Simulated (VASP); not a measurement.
# BaTiO3 (P4mm) in VASP: a series of runs, part 2 of 2

VASP 6.6.1. The steps go on from the part before.

**3. Relaxation of shape and atoms at fixed volume, PBE (13.61 Å³/atom)**

This run uses another cell than the first one, of 13.61 Å³/atom.

Contents of INCAR:

```
PREC     = Accurate       # precision mode
ENCUT    = 600            # plane-wave cutoff, eV
EDIFF    = 1E-7           # SCF threshold, eV
ISMEAR   = 0              # smearing method
SIGMA    = 0.05           # smearing width, eV
LREAL    = F              # projectors in reciprocal space
LASPH    = T              # aspherical terms in the spheres
NELM     = 80             # most SCF steps
ALGO     = Normal         # electronic algorithm
ISIF     = 4              # what is computed and relaxed
LWAVE    = F              # write WAVECAR
LCHARG   = F              # write CHGCAR
GGA      = PE             # functional
IBRION   = 2              # ionic algorithm
NSW      = 60             # ionic steps
EDIFFG   = -0.01          # ionic threshold
```

Contents of KPOINTS:

```
Automatic mesh
0
Gamma
  6 6 6
```

Contents of POSCAR:

```
BaTiO3
1.0
    4.0116079061      0.0000000000      0.0000000000
    0.0000000000      4.0116079061      0.0000000000
    0.0000000000      0.0000000000      4.2300467520
Ba Ti O
1 1 3
Direct
    0.0000000000      0.0000000000     -0.0107368002
    0.5000000000      0.5000000000      0.4720555292
    0.5000000000      0.5000000000      0.0408967271
    0.5000000000      0.0000000000      0.5203922720
    0.0000000000      0.5000000000      0.5203922720
```

Potentials or basis: VASP PAW PBE potentials, release 64 (Ba_sv, Ti_sv, O).

Launch:

```sh
> cat potpaw_PBE.64/Ba_sv/POTCAR potpaw_PBE.64/Ti_sv/POTCAR potpaw_PBE.64/O/POTCAR > POTCAR
> mpirun -np 1 vasp_std > vasp.out
```

OUTCAR:

```text
PREC = Accurate
   ENCUT = 600
   EDIFF = 1E-7
   ISMEAR = 0
   LREAL = F
   LASPH = T
   NELM = 80
   ISIF = 4
   GGA = PE
   IBRION = 2
   NSW = 60
   EDIFFG = -0.01

 ion  position               nearest neighbor table
   1  0.000  0.000  0.989-   4 2.82   5 2.82   5 2.82   4 2.82   3 2.85   3 2.85   3 2.85   3 2.85
                             4 3.01   5 3.01   5 3.01   4 3.01   2 3.50   2 3.50   2 3.50   2 3.50
   2  0.500  0.500  0.472-   3 1.82   4 2.02   5 2.02   4 2.02   5 2.02   3 2.41   1 3.50   1 3.50
                             1 3.50   1 3.50   1 3.58   1 3.58   1 3.58   1 3.58
   3  0.500  0.500  0.041-   2 1.82   2 2.41   1 2.85   1 2.85   1 2.85   1 2.85
   4  0.500  0.000  0.520-   2 2.02   2 2.02   1 2.82   1 2.82   1 3.01   1 3.01
   5  0.000  0.500  0.520-   2 2.02   2 2.02   1 2.82   1 2.82   1 3.01   1 3.01

  LATTYP: Found a simple tetragonal cell.
 ALAT       =     4.0116079061
 C/A-ratio  =     1.0544516939

  Lattice vectors:

 A1 = (   4.0116079061,   0.0000000000,   0.0000000000)
 A2 = (   0.0000000000,   4.0116079061,   0.0000000000)
 A3 = (   0.0000000000,   0.0000000000,   4.2300467520)

Analysis of symmetry for initial positions (statically):
=====================================================================
[... 186 lines left out ...]
  -------------------------------------------------------------------------------------
  Total       -0.7054777     -0.7054777     -0.6519296      0.0000000      0.0000000      0.0000000
  in kB      -16.6039619    -16.6039619    -15.3436675      0.0000000      0.0000000      0.0000000
  external PRESSURE =     -16.1838638 kB  Pullay stress =       0.0000000 kB
[... 299 lines left out ...]
--------------------------------------- Ionic step        9  -------------------------------------------

 number of electron      39.9999993 magnetization

 Free energy of the ion-electron system (eV)
  ---------------------------------------------------
  ext. energy  EPLUGINS =         0.00000000
  ---------------------------------------------------
  free energy    TOTEN  =       -40.05101564 eV

  energy without entropy =      -40.05101564  energy(sigma->0) =      -40.05101564

 E-fermi :   3.9427     XC(G=0): -10.9144

 val. band max:        3.6389659066   @ k =   0.5000   0.5000   0.5000
 cond. band min:       5.4035037753   @ k =   0.0000   0.0000   0.0000
 fundamental gap:      1.7645378686
 Fermi energy:         3.9427163142

 k-point     1 :       0.0000    0.0000    0.0000
  band No.  band energies     occupation
      1     -53.0737      2.00000
      2     -29.4178      2.00000
      3     -29.2632      2.00000
      4     -29.2632      2.00000
      5     -21.6595      2.00000
      6     -13.3719      2.00000
[... 637 lines left out ...]
     23       7.1692      0.00000
     24       8.2770      0.00000

 [... further k-points ...]

------------------------ aborting loop because EDIFF is reached ----------------------------------------

  FORCE on cell =-STRESS in cart. coord.  units (eV):
  Direction    XX          YY          ZZ          XY          YZ          ZX
  --------------------------------------------------------------------------------------
  -------------------------------------------------------------------------------------
  Total       -0.3479690     -0.3479690     -0.3514344      0.0000000      0.0000000      0.0000000
  in kB       -8.1897181     -8.1897181     -8.2712804      0.0000000      0.0000000      0.0000000
  external PRESSURE =      -8.2169056 kB  Pullay stress =       0.0000000 kB
[... 20 lines left out ...]
  FREE ENERGIE OF THE ION-ELECTRON SYSTEM (eV)
  ---------------------------------------------------
  free  energy   TOTEN  =       -40.0510156355 eV

  energy  without entropy=      -40.0510156355  energy(sigma->0) =      -40.05101564

 reached required accuracy - stopping structural energy minimisation
```

OSZICAR:

```text
N       E                     dE             d eps       ncg     rms          rms(c)
DAV:   1     0.482877987896E+03    0.48288E+03   -0.23106E+04  1920   0.198E+03
DAV:   2     0.754215432680E+01   -0.47534E+03   -0.46859E+03  2280   0.513E+02
DAV:   3    -0.483343983652E+02   -0.55877E+02   -0.53854E+02  2784   0.157E+02
[... 79 lines left out ...]
DAV:   2    -0.400510233797E+02   -0.50266E-04   -0.75697E-04  2200   0.190E-01    0.231E-02
DAV:   3    -0.400510177649E+02    0.56148E-05   -0.45999E-05  2760   0.463E-02    0.112E-02
DAV:   4    -0.400510159085E+02    0.18564E-05   -0.86538E-06  2736   0.255E-02    0.542E-03
DAV:   5    -0.400510156519E+02    0.25663E-06   -0.17313E-06  2768   0.122E-02    0.172E-03
DAV:   6    -0.400510156355E+02    0.16366E-07   -0.19697E-07  1704   0.384E-03
   9 F= -.40051016E+02 E0= -.40051016E+02  d E =-.721790E-04
```

Run time: 6.4 min. Hardware: 1 thread of Intel Xeon Platinum 8259CL at 2.50GHz (Skylake/Cascade Lake), shared host; peak memory 0.25 GiB.

What came out:

```
Free energy               : -40.0510 eV
Energy gained by relaxing : 0.4 meV/atom
Ionic steps               : 9
Pressure after relaxing   : -0.8 GPa
Band gap on the k mesh    : 1.76 eV (least direct gap 2.36 eV)
```

Forces in eV/Å, atoms in the order of the input:
```
Ba   0.000  0.000  0.000
Ti   0.000  0.000 -0.002
O    0.000  0.000  0.002
O    0.000  0.000  0.000
O    0.000  0.000  0.000
```

The path:
```csv
step,energy change (eV),largest force (eV/Å),pressure (GPa),volume (Å³)
1,0.0000,0.1736,-1.62,68.07
2,-0.0011,0.0413,-1.23,68.07
3,-0.0011,0.0315,-1.25,68.07
4,-0.0018,0.0082,-1.13,68.07
5,-0.0020,0.0277,-0.99,68.07
6,-0.0021,0.0196,-0.94,68.07
7,-0.0022,0.0244,-0.89,68.07
8,-0.0022,0.0138,-0.86,68.07
9,-0.0022,0.0022,-0.82,68.07
```

Final structure:
```
Ba Ti O
1.0
     3.99693    0.00000    0.00000
     0.00000    3.99693    0.00000
     0.00000    0.00000    4.26117
Ba Ti O
1 1 3
Direct
  0.00000 0.00000 0.98804
  0.50000 0.50000 0.46965
  0.50000 0.50000 0.04479
  0.50000 0.00000 0.52026
  0.00000 0.50000 0.52026
```

Levels at points of the mesh, in eV from the valence-band top:
```tsv
k point	band 17	band 18	band 19	band 20	band 21	band 22	band 23	band 24
(0.00, 0.00, 0.00)	-1.35	-1.06	-0.60	-0.60	1.76	2.46	2.46	3.92
(0.50, 0.00, 0.00)	-1.97	-1.72	-1.68	-1.44	2.52	3.35	3.46	4.00
(0.50, 0.50, 0.00)	-2.11	-1.20	-1.20	-0.06	3.50	3.50	3.83	3.90
(0.00, 0.00, 0.50)	-2.09	-1.98	-0.75	-0.75	1.88	3.35	3.35	3.93
(0.50, 0.00, 0.50)	-1.90	-1.24	-1.14	-0.60	3.36	3.40	3.60	4.67
(0.50, 0.50, 0.50)	-2.68	-0.54	-0.54	0.00	3.84	3.84	3.97	5.75
```

Caveat: spin-orbit coupling is left out, which moves the levels of the heavy elements.
